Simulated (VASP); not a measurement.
# AlN (P6_3mc) in VASP: notebook

AlN is run at these levels: PBEsol; tasks: elastic constants.

Program: VASP 6.6.1. These are calculated values, not measurements. Logs are shortened: lines on timing, memory, paths and dates and some standing lists are left out, and cuts for length are marked.

### Step 1. The cell of the first run

Symmetry: P6_3mc, No. 186, hexagonal system. The conventional cell has a = 3.082 Å, b = 3.082 Å, c = 4.921 Å, α = 90.00°, β = 90.00°, γ = 120.00°. Within 2.5 Å of Al (site symmetry 3m) lie 4 N at 1.87 to 1.88 Å. N (site symmetry 3m) has 4 Al at 1.87 to 1.88 Å within 2.5 Å.

### Step 2. Elastic constants, PBEsol

INCAR reads:

```
SYSTEM = AlN
PREC     = Accurate       ! precision mode
ENCUT    = 600            ! plane-wave cutoff, eV
EDIFF    = 1E-8           ! SCF threshold, eV
ISMEAR   = 0              ! smearing method
SIGMA    = 0.01           ! smearing width, eV
LREAL    = .False.        ! projectors in reciprocal space
LASPH    = .True.         ! aspherical terms in the spheres
NELM     = 80             ! most SCF steps
ALGO     = Normal         ! electronic algorithm
ISIF     = 3              ! what is computed and relaxed
LWAVE    = .False.        ! write WAVECAR
LCHARG   = .True.         ! write CHGCAR
GGA      = PS             ! functional
IBRION   = 6              ! ionic algorithm
NFREE    = 2            
POTIM    = 0.015          ! step
NSW      = 1              ! ionic steps
```

KPOINTS reads:

```
regular mesh
0
Gamma
  8 8 6
  0 0 0
```

POSCAR reads:

```
AlN
1.0
    3.0824771266      0.0000000000      0.0000000000
   -1.5412385633      2.6695034982      0.0000000000
    0.0000000000      0.0000000000      4.9210768564
Al N
2 2
Direct
    0.3333333333      0.6666666667     -0.0013567581
    0.6666666667      0.3333333333      0.4986432419
    0.3333333333      0.6666666667      0.3813567581
    0.6666666667      0.3333333333      0.8813567581
```

Potentials or basis: VASP PAW PBE potentials, release 64 (Al, N).

The run is started by

```bash
cat potpaw_PBE.64/Al/POTCAR potpaw_PBE.64/N/POTCAR > POTCAR
mpirun -np 1 vasp_std > vasp.out
```

OUTCAR:

```text
SYSTEM = AlN
   PREC = Accurate
   ENCUT = 600
   EDIFF = 1E-8
   ISMEAR = 0
   LREAL = .False.
   LASPH = .True.
   NELM = 80
   ISIF = 3
   GGA = PS
   IBRION = 6
   NFREE = 2
   POTIM = 0.015
   NSW = 1

 ion  position               nearest neighbor table
   1  0.333  0.667  0.999-   4 1.87   4 1.87   4 1.87   3 1.88   2 3.04   2 3.04   2 3.04   2 3.04
                             2 3.04   2 3.04
   2  0.667  0.333  0.499-   3 1.87   3 1.87   3 1.87   4 1.88   1 3.04   1 3.04   1 3.04   1 3.04
                             1 3.04   1 3.04
   3  0.333  0.667  0.381-   2 1.87   2 1.87   2 1.87   1 1.88
   4  0.667  0.333  0.881-   1 1.87   1 1.87   1 1.87   2 1.88

  LATTYP: Found a hexagonal cell.
 ALAT       =     3.0824771266
 C/A-ratio  =     1.5964682475

  Lattice vectors:

 A1 = (   3.0824771266,   0.0000000000,   0.0000000000)
 A2 = (  -1.5412385633,   2.6695034982,   0.0000000000)
 A3 = (   0.0000000000,   0.0000000000,   4.9210768564)

Analysis of symmetry for initial positions (statically):
=====================================================================
 Subroutine PRICEL returns:
 Original cell was already a primitive cell.

 Routine SETGRP: Setting up the symmetry group for a
 hexagonal supercell.

 Subroutine GETGRP returns: Found 12 space group operations
 (whereof  6 operations were pure point group operations)
 out of a pool of 24 trial point group operations.

The static configuration has the point symmetry C_3v.
 The point group associated with its full space group is C_6v.

Analysis of symmetry for dynamics (positions and initial velocities):
=====================================================================
 Subroutine PRICEL returns:
 Original cell was already a primitive cell.

 Routine SETGRP: Setting up the symmetry group for a
 hexagonal supercell.

 Subroutine GETGRP returns: Found 12 space group operations
[... 717 lines left out ...]
      4       1.5998      2.00000
      5       3.8726      2.00000
      6       4.6477      2.00000
      7       5.3381      2.00000
      8       5.3801      2.00000
      9      11.6485      0.00000
     10      12.5671      0.00000
     11      15.5505      0.00000
     12      16.4486      0.00000

 [... further k-points ...]
[... 5 lines left out ...]
  --------------------------------------------------------------------------------------
  -------------------------------------------------------------------------------------
  Total        1.6451308      1.6451308      1.9745279      0.0000000      0.0000000      0.0000000
  in kB       65.0909361     65.0909361     78.1237997      0.0000000      0.0000000      0.0000000
  external PRESSURE =      69.4352240 kB  Pullay stress =       0.0000000 kB
[... 19 lines left out ...]
  FREE ENERGIE OF THE ION-ELECTRON SYSTEM (eV)
  ---------------------------------------------------
  free  energy   TOTEN  =       -31.2837115917 eV

  energy  without entropy=      -31.2837115917  energy(sigma->0) =      -31.28371159

 INTERNAL STRAIN TENSORS FROM STRAINED CELLS
 ============================================

 INTERNAL STRAIN TENSOR FOR ION    1 for displacements in x,y,z  (eV/Angst):
          X           Y           Z          XY          YZ          ZX
  --------------------------------------------------------------------------------
  x     0.00000     0.00000     0.00000   -10.74426    -0.00000    -6.33013
  y   -10.77300    10.81046    -0.00000    -0.00000    -6.32379    -0.00004
  z    -6.63885    -6.64186    14.76615    -0.00038     0.00183    -0.00029

 INTERNAL STRAIN TENSORS FROM DISPLACED ATOMS
 ============================================

 INTERNAL STRAIN TENSOR FOR ION    1 for displacements in x,y,z  (eV/Angst):
          X           Y           Z          XY          YZ          ZX
  --------------------------------------------------------------------------------
  x     0.00000     0.00000     0.00000   -10.76027     0.00000    -6.32882
  y   -10.76027    10.76027     0.00000    -0.00000    -6.32882    -0.00000
  z    -6.61845    -6.61845    14.71738     0.00000     0.00000     0.00000

 INTERNAL STRAIN TENSOR FOR ION    4 for displacements in x,y,z  (eV/Angst):
          X           Y           Z          XY          YZ          ZX
  --------------------------------------------------------------------------------
  x     0.00000     0.00000     0.00000    12.36291     0.00000     6.32872
  y    12.36291   -12.36291    -0.00000     0.00000     6.32872     0.00000
  z     6.62182     6.62182   -14.70736     0.00000    -0.00000     0.00000

 Eigenvectors and eigenvalues of the dynamical matrix
 ----------------------------------------------------

   1 f  =   22.249879 THz   139.800110 2PiTHz  742.176060 cm-1    92.018062 meV
             X         Y         Z           dx          dy          dz
     -0.000000  1.779669  4.914400     0.000000    0.000000    0.049172
      1.541239  0.889834  2.453862     0.000000    0.000000   -0.049172
     -0.000000  1.779669  1.876686    -0.000000   -0.000000   -0.705395
      1.541239  0.889834  4.337224    -0.000000   -0.000000    0.705395
[... 71 lines left out ...]
  12 f/i=    0.000090 THz     0.000565 2PiTHz    0.002997 cm-1     0.000372 meV
             X         Y         Z           dx          dy          dz
     -0.000000  1.779669  4.914400     0.566838   -0.088754    0.000000
      1.541239  0.889834  2.453862     0.566838   -0.088754    0.000000
     -0.000000  1.779669  1.876686     0.408325   -0.063934    0.000000
      1.541239  0.889834  4.337224     0.408325   -0.063934    0.000000

--------------------------------------------------------------------------------------------------------

 ELASTIC MODULI CONTR FROM IONIC RELAXATION (kBar)
 Direction    XX          YY          ZZ          XY          YZ          ZX
 --------------------------------------------------------------------------------
 XX        -938.9276    433.9498    561.1231     -0.0000     -0.0000     -0.0000
 YY         433.9498   -938.9276    561.1231      0.0000      0.0000      0.0000
 ZZ         561.1231    561.1231  -1247.0217      0.0000      0.0000     -0.0000
 XY          -0.0000      0.0000      0.0000   -686.4387      0.0000      0.0000
 YZ          -0.0000      0.0000      0.0000      0.0000   -191.4913      0.0000
 ZX          -0.0000      0.0000     -0.0000      0.0000      0.0000   -191.4913
 --------------------------------------------------------------------------------

 TOTAL ELASTIC MODULI (kBar)
 Direction    XX          YY          ZZ          XY          YZ          ZX
 --------------------------------------------------------------------------------
 XX        4016.4755   1597.2803   1276.4726     -0.0000     -0.0000     -0.0000
 YY        1597.2803   4016.4755   1276.4726      0.0000      0.0000      0.0000
 ZZ        1276.4726   1276.4726   3668.8626      0.0000      0.0000     -0.0000
 XY          -0.0000      0.0000      0.0000   1209.5976      0.0000      0.0000
 YZ          -0.0000      0.0000      0.0000      0.0000   1130.1106      0.0000
 ZX          -0.0000      0.0000     -0.0000      0.0000      0.0000   1130.1106
 --------------------------------------------------------------------------------
```

OSZICAR:

```text
N       E                     dE             d eps       ncg     rms          rms(c)
DAV:   1     0.559722290350E+02    0.55972E+02   -0.82913E+03   960   0.134E+03
DAV:   2    -0.313663729172E+02   -0.87339E+02   -0.79061E+02  1328   0.248E+02
DAV:   3    -0.358259811210E+02   -0.44596E+01   -0.44395E+01  1260   0.618E+01
DAV:   4    -0.358642086514E+02   -0.38228E-01   -0.38214E-01  1108   0.630E+00
[... 245 lines left out ...]
DAV:   4    -0.312837157066E+02   -0.22895E-04   -0.53405E-04  1400   0.208E-01    0.257E-02
DAV:   5    -0.312837121536E+02    0.35531E-05   -0.78711E-06  1508   0.302E-02    0.131E-02
DAV:   6    -0.312837116276E+02    0.52595E-06   -0.19730E-06  1460   0.141E-02    0.305E-03
DAV:   7    -0.312837115930E+02    0.34605E-07   -0.20866E-07  1488   0.624E-03    0.131E-03
DAV:   8    -0.312837115917E+02    0.12791E-08   -0.41519E-08  1312   0.215E-03
  21 F= -.31283712E+02 E0= -.31283712E+02  d E =-.661608E-50
```

It took 16 min on 1 thread of Oxide Virtual Turin-like, shared host; peak memory 0.31 GiB.

What came out:

```yaml
Voigt_bulk_modulus: 229 GPa
Highest_phonon_frequency_at_Γ_LO-TO_splitting_left_out: 742 cm⁻¹
```

Phonon frequencies in cm⁻¹ (negative: imaginary):
| q point | frequencies |
| --- | --- |
| (0.000, 0.000, 0.000) | 0 0 0 235 235 559 637 691 691 699 699 742 |

Elastic tensor in Voigt notation (GPa, in the Cartesian axes of the cell as first typed):
```
409 167 135   0   0   0
167 409 135   0   0   0
135 135 374   0   0   0
  0   0   0 113   0   0
  0   0   0   0 113   0
  0   0   0   0   0 121
```

Clamped-ion elastic tensor (GPa):
```
502 123  78   0   0   0
123 502  78   0   0   0
 78  78 498   0   0   0
  0   0   0 132   0   0
  0   0   0   0 132   0
  0   0   0   0   0 190
```

On the elastic constants: the cell is under a pressure of 6.9 GPa, the mean of the first three numbers on the first "in kB" line of OUTCAR. That line isn't among those quoted here. By convention, VASP's IBRION = 6 tables give the curvature of the energy in logarithmic strain, while the moduli and stability follow from the slopes of stress against strain. In a stressed cell the two differ by the pressure in the nine constants of the upper-left block (C11, C12, …, C33). So 6.9 GPa was added to those nine, and the others, such as C44, are unchanged. That makes C11 409 GPa in place of 402, and the Voigt bulk modulus 229 GPa in place of 222. The table in the OUTCAR excerpt is as VASP printed it.

Caveat: the cell is under stress, which shifts elastic constants; the PAW data sets were made with another functional, which shifts forces and pressure a little.

### Step 3. Elastic constants, PBEsol

This run uses another cell than the first one, of 10.26 Å³/atom.

INCAR reads:

```
SYSTEM = AlN
PREC = Accurate ; ENCUT = 600
EDIFF = 1E-8 ; ISMEAR = 0
SIGMA = 0.01 ; LREAL = .FALSE.
LASPH = .TRUE. ; NELM = 60
ALGO = Normal ; ISIF = 3
LWAVE = .FALSE. ; LCHARG = .FALSE.
GGA = PS ; IBRION = 6
NFREE = 2 ; POTIM = 0.015
NSW = 1
```

KPOINTS reads:

```
Automatic mesh
0
G
  8 8 6
  0 0 0
```

POSCAR reads:

```
AlN
1.0
    3.0953292411      0.0000000000      0.0000000000
   -1.5476646206      2.6806337559      0.0000000000
    0.0000000000      0.0000000000      4.9470333907
Al N
2 2
Direct
    0.3333333333      0.6666666667     -0.0011955678
    0.6666666667      0.3333333333      0.4988044322
    0.3333333333      0.6666666667      0.3811955678
    0.6666666667      0.3333333333      0.8811955678
```

Potentials or basis: VASP PAW PBE potentials, release 64 (Al, N).

The run is started by

```bash
cat potpaw_PBE.64/Al/POTCAR potpaw_PBE.64/N/POTCAR > POTCAR
mpirun -np 1 vasp_std > vasp.out
```

OUTCAR:

```text
SYSTEM = AlN
   PREC = Accurate
   ENCUT = 600
   EDIFF = 1E-8
   ISMEAR = 0
   LREAL = .FALSE.
   LASPH = .TRUE.
   NELM = 60
   ISIF = 3
   GGA = PS
   IBRION = 6
   NFREE = 2
   POTIM = 0.015
   NSW = 1

 ion  position               nearest neighbor table
   1  0.333  0.667  0.999-   4 1.88   4 1.88   4 1.88   3 1.89   2 3.05   2 3.05   2 3.05   2 3.05
                             2 3.05   2 3.05
[... 909 lines left out ...]
  12 f/i=    0.000401 THz     0.002519 2PiTHz    0.013373 cm-1     0.001658 meV
             X         Y         Z           dx          dy          dz
     -0.000000  1.787089  4.941119     0.000000    0.000000    0.573734
      1.547665  0.893545  2.467602     0.000000    0.000000    0.573734
     -0.000000  1.787089  1.885787     0.000000    0.000000    0.413315
      1.547665  0.893545  4.359304     0.000000    0.000000    0.413315

--------------------------------------------------------------------------------------------------------

 ELASTIC MODULI CONTR FROM IONIC RELAXATION (kBar)
 Direction    XX          YY          ZZ          XY          YZ          ZX
 --------------------------------------------------------------------------------
 XX        -850.2588    398.6230    501.5644      0.0000     -0.0000     -0.0000
 YY         398.6230   -850.2588    501.5644      0.0000      0.0000      0.0000
 ZZ         501.5644    501.5644  -1114.0250     -0.0000     -0.0000     -0.0000
 XY           0.0000      0.0000     -0.0000   -624.4409     -0.0000      0.0000
 YZ          -0.0000      0.0000     -0.0000     -0.0000   -172.8328      0.0000
 ZX          -0.0000      0.0000     -0.0000      0.0000      0.0000   -172.8328
 --------------------------------------------------------------------------------

 TOTAL ELASTIC MODULI (kBar)
 Direction    XX          YY          ZZ          XY          YZ          ZX
 --------------------------------------------------------------------------------
 XX        3927.9519   1502.4301   1187.9913     -0.0000     -0.0000     -0.0000
 YY        1502.4301   3927.9519   1187.9913     -0.0000      0.0000      0.0000
 ZZ        1187.9913   1187.9913   3622.7187     -0.0000     -0.0000     -0.0000
 XY          -0.0000     -0.0000     -0.0000   1212.7609     -0.0000      0.0000
 YZ          -0.0000      0.0000     -0.0000     -0.0000   1122.9271     -0.0000
 ZX          -0.0000      0.0000     -0.0000      0.0000     -0.0000   1122.9271
 --------------------------------------------------------------------------------
```

OSZICAR:

```text
N       E                     dE             d eps       ncg     rms          rms(c)
DAV:   1     0.589950984588E+02    0.58995E+02   -0.83090E+03   960   0.134E+03
DAV:   2    -0.312728731178E+02   -0.90268E+02   -0.82724E+02  1440   0.252E+02
DAV:   3    -0.357883408752E+02   -0.45155E+01   -0.44942E+01  1256   0.599E+01
DAV:   4    -0.358277158408E+02   -0.39375E-01   -0.39362E-01  1112   0.638E+00
[... 244 lines left out ...]
DAV:   4    -0.313031431832E+02   -0.22035E-04   -0.52252E-04  1404   0.205E-01    0.254E-02
DAV:   5    -0.313031396437E+02    0.35394E-05   -0.79244E-06  1512   0.303E-02    0.128E-02
DAV:   6    -0.313031391407E+02    0.50298E-06   -0.19829E-06  1456   0.141E-02    0.297E-03
DAV:   7    -0.313031391050E+02    0.35759E-07   -0.20809E-07  1512   0.621E-03    0.130E-03
DAV:   8    -0.313031391037E+02    0.12757E-08   -0.41265E-08  1316   0.216E-03
  21 F= -.31303139E+02 E0= -.31303139E+02  d E =-.112822E-45
```

Wall time 14 min (1 thread of Oxide Virtual Turin-like, shared host); peak memory 0.31 GiB.

What came out:

```yaml
Voigt_bulk_modulus: 218 GPa
Highest_phonon_frequency_at_Γ_LO-TO_splitting_left_out: 731 cm⁻¹
```

Phonon frequencies in cm⁻¹ (negative: imaginary):
```
              q point                                frequencies
(0.000, 0.000, 0.000)  0 0 0 235 235 552 625 676 676 685 685 731
```

Elastic tensor in Voigt notation (GPa, in the Cartesian axes of the cell as first typed):
```
397 154 123   0   0   0
154 397 123   0   0   0
123 123 366   0   0   0
  0   0   0 112   0   0
  0   0   0   0 112   0
  0   0   0   0   0 121
```

Clamped-ion elastic tensor (GPa):
```
482 114  73   0   0   0
114 482  73   0   0   0
 73  73 478   0   0   0
  0   0   0 130   0   0
  0   0   0   0 130   0
  0   0   0   0   0 184
```

On the elastic constants: here the cell is under a pressure of 3.9 GPa, so 3.9 GPa was added to the nine constants of the upper-left block (C11, C12, …, C33). That makes C11 397 GPa in place of 393, and the Voigt bulk modulus 218 GPa in place of 214. The table in the OUTCAR excerpt is as VASP printed it.

Caveat: the cell is under stress, which shifts elastic constants; the PAW data sets were made with another functional, which shifts forces and pressure a little.

### Step 4. Elastic constants, PBEsol

This run uses another cell than the first one, of 10.36 Å³/atom.

INCAR reads:

```
ALGO     = Normal         # electronic algorithm
EDIFF    = 1E-8           # SCF threshold, eV
ENCUT    = 600            # plane-wave cutoff, eV
GGA      = PS             # functional
IBRION   = 6              # ionic algorithm
ISIF     = 3              # what is computed and relaxed
ISMEAR   = 0              # smearing method
LASPH    = T              # aspherical terms in the spheres
LCHARG   = F              # write CHGCAR
LREAL    = F              # projectors in reciprocal space
LWAVE    = F              # write WAVECAR
NBANDS   = 16             # bands
NELM     = 80             # most SCF steps
NFREE    = 2            
NSW      = 1              # ionic steps
POTIM    = 0.015          # step
PREC     = Accurate       # precision mode
SIGMA    = 0.01           # smearing width, eV
```

KPOINTS reads:

```
k-points
0
Gamma
  8 8 6
```

POSCAR reads:

```
AlN
1.0
    3.1045396846      0.0000000000      0.0000000000
   -1.5522698423      2.6886102339      0.0000000000
    0.0000000000      0.0000000000      4.9654785005
Al N
2 2
Direct
    0.3333333333      0.6666666667     -0.0010774080
    0.6666666667      0.3333333333      0.4989225920
    0.3333333333      0.6666666667      0.3810774080
    0.6666666667      0.3333333333      0.8810774080
```

The run is started by

```bash
cat potpaw_PBE.64/Al/POTCAR potpaw_PBE.64/N/POTCAR > POTCAR
mpirun -np 1 vasp_std > vasp.out
```

Run time: 15 min. Hardware: 1 thread of Oxide Virtual Turin-like, shared host; peak memory 0.34 GiB.

Results (log left out):

- Voigt bulk modulus: 210 GPa
- Highest phonon frequency at Γ, LO-TO splitting left out: 723 cm⁻¹

Phonon frequencies in cm⁻¹ (negative: imaginary):
| q point | frequencies |
| --- | --- |
| (0.000, 0.000, 0.000) | 0 0 0 235 235 547 617 665 665 675 675 723 |

Elastic tensor in Voigt notation (GPa, in the Cartesian axes of the cell as first typed):
```
388 146 115   0   0   0
146 388 115   0   0   0
115 115 361   0   0   0
  0   0   0 112   0   0
  0   0   0   0 112   0
  0   0   0   0   0 121
```

Clamped-ion elastic tensor (GPa):
```
467 108  68   0   0   0
108 467  68   0   0   0
 68  68 463   0   0   0
  0   0   0 128   0   0
  0   0   0   0 128   0
  0   0   0   0   0 180
```

On the elastic constants: here the cell is under a pressure of 1.8 GPa, so 1.8 GPa was added to the nine constants of the upper-left block (C11, C12, …, C33). That makes C11 388 GPa in place of 387, and the Voigt bulk modulus 210 GPa in place of 208.

Caveat: the cell is under stress, which shifts elastic constants; the PAW data sets were made with another functional, which shifts forces and pressure a little.
